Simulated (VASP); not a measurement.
# AcMnSi (P-6m2) in VASP: notebook

The runs below take AcMnSi through single point, relaxation of shape and atoms at fixed volume, with PBE.

Program: VASP 6.6.1. These are calculated values, not measurements. Logs are shortened: lines on timing, memory, paths and dates and some standing lists are left out, and cuts for length are marked.

**1. The cell of the first run**

It takes space group P-6m2 (No. 187, hexagonal). The conventional cell has a = 4.326 Å, b = 4.326 Å, c = 4.659 Å, α = 90.00°, β = 90.00°, γ = 120.00°. Within 4.7 Å of Ac (site symmetry -6m2) lie 6 Mn at 3.42 Å and 6 Si at 3.42 Å and 8 Ac at 4.33 to 4.66 Å. Mn (site symmetry -6m2) has 3 Si at 2.50 Å and 6 Ac at 3.42 Å within 3.5 Å. Si (site symmetry -6m2) has 3 Mn at 2.50 Å and 6 Ac at 3.42 Å within 3.5 Å.

**2. Single point, PBE, collinear spin, ferromagnetic start**

File INCAR:

```
SYSTEM = AcMnSi
  ALGO = Normal
  EDIFF = 1E-6
  ENCUT = 520
  GGA = PE
  ISIF = 2
  ISMEAR = 0
  ISPIN = 2
  LASPH = .True.
  LCHARG = .False.
  LMAXMIX = 6
  LORBIT = 11
  LREAL = .False.
  LWAVE = .False.
  MAGMOM = 0 3.5 0
  NBANDS = 25
  NELM = 150
  PREC = Accurate
  SIGMA = 0.05
```

File KPOINTS:

```
k-points
0
Gamma
  6 6 4
  0 0 0
```

File POSCAR:

```
AcMnSi
1.0
    4.3260337940      0.0000000000      0.0000000000
   -2.1630168969      3.7464551632      0.0000000000
    0.0000000000      0.0000000000      4.6589523814
Ac Mn Si
1 1 1
Direct
    0.0000000000      0.0000000000      0.0000000000
    0.6666666667      0.3333333333      0.5000000000
    0.3333333333      0.6666666667      0.5000000000
```

Potentials or basis: VASP PAW PBE potentials, release 64 (Ac, Mn_pv, Si).

Command:

```bash
cat potpaw_PBE.64/Ac/POTCAR potpaw_PBE.64/Mn_pv/POTCAR potpaw_PBE.64/Si/POTCAR > POTCAR
mpirun -np 1 vasp_std > vasp.out
```

OUTCAR:

```text
SYSTEM = AcMnSi
   EDIFF = 1E-6
   ENCUT = 520
   GGA = PE
   ISIF = 2
   ISMEAR = 0
   ISPIN = 2
   LASPH = .True.
   LORBIT = 11
   LREAL = .False.
   NELM = 150
   PREC = Accurate

 ion  position               nearest neighbor table
   1  0.000  0.000  0.000-   2 3.42   3 3.42   2 3.42   3 3.42   3 3.42   3 3.42   2 3.42   2 3.42
                             2 3.42   2 3.42   3 3.42   3 3.42
   2  0.667  0.333  0.500-   3 2.50   3 2.50   3 2.50   1 3.42   1 3.42   1 3.42   1 3.42   1 3.42
                             1 3.42
   3  0.333  0.667  0.500-   2 2.50   2 2.50   2 2.50   1 3.42   1 3.42   1 3.42   1 3.42   1 3.42
                             1 3.42

  LATTYP: Found a hexagonal cell.
 ALAT       =     4.3260337940
 C/A-ratio  =     1.0769570011

  Lattice vectors:

 A1 = (   4.3260337940,   0.0000000000,   0.0000000000)
 A2 = (  -2.1630168969,   3.7464551632,   0.0000000000)
 A3 = (   0.0000000000,   0.0000000000,   4.6589523814)

Analysis of symmetry for initial positions (statically):
=====================================================================
 Subroutine PRICEL returns:
 Original cell was already a primitive cell.

 Routine SETGRP: Setting up the symmetry group for a
 hexagonal supercell.

 Subroutine GETGRP returns: Found 12 space group operations
 (whereof 12 operations were pure point group operations)
 out of a pool of 24 trial point group operations.

The static configuration has the point symmetry D_3h.

Analysis of symmetry for dynamics (positions and initial velocities):
=====================================================================
 Subroutine PRICEL returns:
 Original cell was already a primitive cell.

 Routine SETGRP: Setting up the symmetry group for a
 hexagonal supercell.

 Subroutine GETGRP returns: Found 12 space group operations
 (whereof 12 operations were pure point group operations)
 out of a pool of 24 trial point group operations.

The dynamic configuration has the point symmetry D_3h.

Analysis of structural, dynamic, and magnetic symmetry:
=====================================================================
 Subroutine PRICEL returns:
 Original cell was already a primitive cell.

 Routine SETGRP: Setting up the symmetry group for a
 hexagonal supercell.

 Subroutine GETGRP returns: Found 12 space group operations
 (whereof 12 operations were pure point group operations)
 out of a pool of 24 trial point group operations.

The overall configuration has the point symmetry D_3h.
[... 121 lines left out ...]
   LORBIT       =     11    0 simple, 1 ext, 2 COOP (PROOUT), +10 PAW based schemes
   GGA     = PE    functional components
   LHFCALC =     F    Hartree Fock is set to
   AEXX    =    0.0000 exact exchange contribution
   IVDW    =     0    specifies the selected vdW correction
   LEPSILON=     F    determine dielectric tensor
   LRPA    =     F    only Hartree local field effects (RPA)
 spin polarized calculation
 Gauss-broadening in eV      SIGMA  =   0.05
  energy-cutoff  :      520.00
  volume of cell :       75.51
 maximum number of plane-waves:      2054
   NGX = 17   NGY = 17   NGZ = 17

 number of electron      27.9999984 magnetization       3.5434166

 Free energy of the ion-electron system (eV)
  ---------------------------------------------------
  ext. energy  EPLUGINS =         0.00000000
  ---------------------------------------------------
  free energy    TOTEN  =       -19.28396978 eV

  energy without entropy =      -19.27862665  energy(sigma->0) =      -19.28129821

 E-fermi :   6.7098     XC(G=0): -10.1890

 val. band max:        6.7062274945   @ k =   0.3333   0.3333   0.0000
 cond. band min:       6.7291839909   @ k =   0.3333   0.1667   0.5000
 fundamental gap:      0.0229564964
 Fermi energy:         6.7098332500

 spin component 1

 k-point     1 :       0.0000    0.0000    0.0000
  band No.  band energies     occupation
      1     -43.2523      1.00000
      2     -43.1598      1.00000
      3     -43.1598      1.00000
      4     -28.4128      1.00000
      5      -8.1943      1.00000
      6      -7.9627      1.00000
[... 577 lines left out ...]
     24      11.7448      0.00000
     25      12.3033      0.00000
 Fermi energy:         6.7098332500

 spin component 2

 k-point     1 :       0.0000    0.0000    0.0000
  band No.  band energies     occupation
      1     -39.5711      1.00000
      2     -39.5711      1.00000
      3     -39.5582      1.00000
      4     -28.4278      1.00000
      5      -8.1947      1.00000
      6      -8.0083      1.00000
[... 577 lines left out ...]
     24      11.8418      0.00000
     25      12.3010      0.00000

------------------------ aborting loop because EDIFF is reached ----------------------------------------

  FORCE on cell =-STRESS in cart. coord.  units (eV):
  Direction    XX          YY          ZZ          XY          YZ          ZX
  --------------------------------------------------------------------------------------
  -------------------------------------------------------------------------------------
  Total       -0.0341256     -0.0341256     -0.9774969     -0.0000000     -0.0000000     -0.0000000
  in kB       -0.7240890     -0.7240890    -20.7408828     -0.0000000     -0.0000000     -0.0000000
  external PRESSURE =      -7.3963536 kB  Pullay stress =       0.0000000 kB

 VOLUME and BASIS-vectors are now :
 -----------------------------------------------------------------------------
  energy-cutoff  :      520.00
  volume of cell :       75.51
      direct lattice vectors                 reciprocal lattice vectors
     4.326033794  0.000000000  0.000000000     0.231158620  0.133459491  0.000000000
    -2.163016897  3.746455163  0.000000000     0.000000000  0.266918982  0.000000000
     0.000000000  0.000000000  4.658952381     0.000000000  0.000000000  0.214640528

 POSITION                                       TOTAL-FORCE (eV/Angst)
 -----------------------------------------------------------------------------------
      0.00000      0.00000      0.00000         0.000000      0.000000      0.000000
      2.16302      1.24882      2.32948         0.000000      0.000000      0.000000
     -0.00000      2.49764      2.32948        -0.000000      0.000000      0.000000
 -----------------------------------------------------------------------------------
    total drift:                                0.000000     -0.000000      0.000000

  FREE ENERGIE OF THE ION-ELECTRON SYSTEM (eV)
  ---------------------------------------------------
  free  energy   TOTEN  =       -19.2839697754 eV

  energy  without entropy=      -19.2786266490  energy(sigma->0) =      -19.28129821

 total charge

# of ion       s       p       d       f       tot
--------------------------------------------------
    1        2.073   5.557   0.546   0.074   8.249
    2        0.349   6.225   4.979   0.000  11.553
    3        0.765   0.903   0.000   0.000   1.669
--------------------------------------------------
tot          3.187  12.686   5.525   0.074  21.472

 magnetization (x)

# of ion       s       p       d       f       tot
--------------------------------------------------
    1       -0.008   0.008  -0.046   0.005  -0.041
    2        0.045   0.048   3.394   0.000   3.487
    3       -0.007  -0.032   0.000   0.000  -0.039
--------------------------------------------------
tot          0.030   0.023   3.348   0.005   3.406
```

OSZICAR:

```text
N       E                     dE             d eps       ncg     rms          rms(c)
DAV:   1     0.245355530751E+03    0.24536E+03   -0.13202E+04  2140   0.108E+03
DAV:   2     0.138729055862E+00   -0.24522E+03   -0.23655E+03  2108   0.318E+02
DAV:   3    -0.201402083040E+02   -0.20279E+02   -0.19444E+02  2931   0.892E+01
DAV:   4    -0.214468384898E+02   -0.13066E+01   -0.13003E+01  3813   0.205E+01
DAV:   5    -0.214650510747E+02   -0.18213E-01   -0.18189E-01  2952   0.208E+00    0.216E+01
DAV:   6    -0.308222282528E+02   -0.93572E+01   -0.63810E+01  2364   0.524E+01    0.450E+01
DAV:   7    -0.190024031465E+02    0.11820E+02   -0.80548E+01  2433   0.488E+01    0.118E+01
DAV:   8    -0.193203162696E+02   -0.31791E+00   -0.16303E+00  2887   0.747E+00    0.795E+00
DAV:   9    -0.192694029150E+02    0.50913E-01   -0.68996E-01  2848   0.580E+00    0.188E+00
DAV:  10    -0.192788930716E+02   -0.94902E-02   -0.12905E-01  2764   0.191E+00    0.106E+00
DAV:  11    -0.192831847879E+02   -0.42917E-02   -0.94168E-03  2959   0.646E-01    0.535E-01
DAV:  12    -0.192838732660E+02   -0.68848E-03   -0.47258E-03  2646   0.335E-01    0.312E-01
DAV:  13    -0.192839113064E+02   -0.38040E-04   -0.15274E-03  2796   0.165E-01    0.186E-01
DAV:  14    -0.192839549307E+02   -0.43624E-04   -0.42688E-04  2648   0.140E-01    0.584E-02
DAV:  15    -0.192839688752E+02   -0.13945E-04   -0.68210E-05  2878   0.526E-02    0.158E-02
DAV:  16    -0.192839696531E+02   -0.77786E-06   -0.10469E-05  2775   0.189E-02    0.761E-03
DAV:  17    -0.192839697754E+02   -0.12229E-06   -0.16006E-06  2115   0.903E-03
   1 F= -.19283970E+02 E0= -.19281298E+02  d E =-.534313E-02  mag=     3.5433
```

stdout:

```text
POSCAR found type information on POSCAR AcMnSi
 POSCAR found :  3 types and       3 ions
 scaLAPACK will be used
 LDA part: xc-table for (Slater+PW92), standard interpolation
 POSCAR, INCAR and KPOINTS ok, starting setup
 FFT: planning ... GRIDC
 FFT: planning ... GRID_SOFT
 FFT: planning ... GRID
 WAVECAR not read
 entering main loop
```

It took 54 s on 1 thread of AMD EPYC 9R45 (Zen 5), shared host; peak memory 0.23 GiB.

Results:

- Free energy: -19.2840 eV
- Pressure: -0.7 GPa
- Net moment: 3.54 μB per cell
- Site moments: Ac -0.04; Mn +3.49; Si -0.04 μB
- Valence electrons inside the program's atomic spheres: Ac 8.25; Mn 11.55; Si 1.67

Stress tensor (GPa, compression positive):
```
-0.07  0.00  0.00
 0.00 -0.07  0.00
 0.00  0.00 -2.07
```

Caveat: spin-orbit coupling is left out, which moves the levels of the heavy elements.

(Continued in part 2 of 3.)
